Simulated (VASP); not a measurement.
Pd, 1 atom in the cell. The structure is cubic, space group Fm-3m (No. 225). Conventional cell: a = 3.945 Å, b = 3.945 Å, c = 3.945 Å, α = 90.00°, β = 90.00°, γ = 90.00°. Within 3.7 Å of Pd (site symmetry m-3m) lie 12 Pd at 2.79 Å. 

* Program: VASP 6.6.1
* Task: electric field gradients
* Functional: PBE
* Potentials or basis: VASP PAW PBE potentials, release 64 (Pd)
* Cutoff: 400 eV
* k mesh: 19 × 19 × 19
* Occupations: fermi-dirac, width 0.08 eV
* Spin: no spin polarisation
* Dipole correction: no
* Further INCAR settings: ALGO = Normal; EDIFF = 1e-08; NBANDS = 11

Potentials or basis: VASP PAW PBE potentials, release 64 (Pd).

Run with:

```sh
$ cat potpaw_PBE.64/Pd/POTCAR > POTCAR
$ mpirun -np 1 vasp_std > vasp.out
```

Hardware: 1 thread of Intel(R) Xeon(R) Processor (Emerald Rapids) (shared host).

Estimate the wall time of this run.

It took 31 s on 1 thread of Intel(R) Xeon(R) Processor (Emerald Rapids), on a shared host, peak memory 0.13 GiB. Counts: scf iterations 12, k points 220.
